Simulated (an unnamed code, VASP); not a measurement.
**LaRe in VASP and in the unnamed code**

Contents of INCAR:

```
SYSTEM = LaRe
ALGO = Fast ; EDIFF = 1E-6
ENCUT = 520 ; GGA = PE
ISIF = 2 ; ISMEAR = 0
LASPH = .TRUE. ; LCHARG = .FALSE.
LREAL = .FALSE. ; LWAVE = .FALSE.
NBANDS = 16 ; NELM = 80
PREC = Accurate ; SIGMA = 0.05
```

The input KPOINTS:

```
k-points
0
G
  10 10 10
  0 0 0
```

Contents of POSCAR:

```
LaRe
1.0
    3.6215092507     -0.0126895184     -0.0186633304
   -0.0126895184      3.5748327681     -0.0454282954
   -0.0186633304     -0.0454282954      3.5940456516
La Re
1 1
Direct
    0.0048242392     -0.0030609602     -0.0031943765
    0.4951757608      0.5030609602      0.5031943765
```

Input for the unnamed code:

```yaml
crystal:
  lattice:
    - [3.6215092507, -0.0126895184, -0.0186633304]
    - [-0.0126895184, 3.5748327681, -0.0454282954]
    - [-0.0186633304, -0.0454282954, 3.5940456516]
  atoms:
    - { symbol: La, position: [0.0048242392, -0.0030609602, -0.0031943765] }
    - { symbol: Re, position: [0.4951757608, 0.5030609602, 0.5031943765] }
basis:
  ecutwfc: 420
  ecutrho_ratio: 4
kpoints:
  mp_grid: { grid: [10, 10, 10] }
hamiltonian:
  xc: pbe
scf:
  occupations: { method: gaussian, width: 0.05 }
output:
  forces: true
  stress: true
  eigenvalues: true
```

Change from the starting cell: all atoms moved at random (sigma 0.03 Å), cell strained at random (1 %).

Alike in both runs: task single point; functional PBE; k mesh 10 × 10 × 10; occupations gaussian, width 0.05 eV; no spin polarisation.

```csv
,VASP,unnamed code
version,VASP 6.6.1,unnamed code
potentials or method,"VASP PAW PBE potentials, release 64 (La, Re)","scalar-relativistic, plane waves, PAW"
plane-wave cutoff (eV),520,420
valence electrons in the cell,18,26
```

The unnamed code gave:

- gap on the k mesh at the Fermi level (eV): none
- pressure (GPa): -0.9
- traceless stress, the component that is largest in VASP (GPa): -0.32
- rms of the force components (eV/Å): 0.090

Problem. Estimate VASP's values.

Solution. gap on the k mesh at the Fermi level (eV): none; pressure (GPa): -0.9; traceless stress, the component that is largest in VASP (GPa): -0.32; rms of the force components (eV/Å): 0.092.

Atom by atom the forces differ by 0.002 eV/Å (rms over components). A gap of «none» marks a metal or a gap that the smearing closes. VASP's potentials hold 18 valence electrons a cell and the unnamed code's 26, so a difference there can come from the potentials and not from the codes.

Neither program's run includes spin-orbit coupling.

Cost of the runs:

|  | VASP | unnamed code |
| --- | --- | --- |
| wall time | not given | 18 s |
| run on | 1 core | 2 threads |
| processor | Intel Xeon 6975P-C (Granite Rapids) | Arm Neoverse V2 |
| launch command | `mpirun -np 1 vasp_std > vasp.out` | `dft run input.yaml --threads 2 --pin off --max-ram 2662MiB --backend cpu --events-out ev --progress --plain --runs-dir out` |

Each time is that of a single run on a host shared with other jobs, which can slow it. A time includes anything else that the run computed. The unnamed code was a development build.
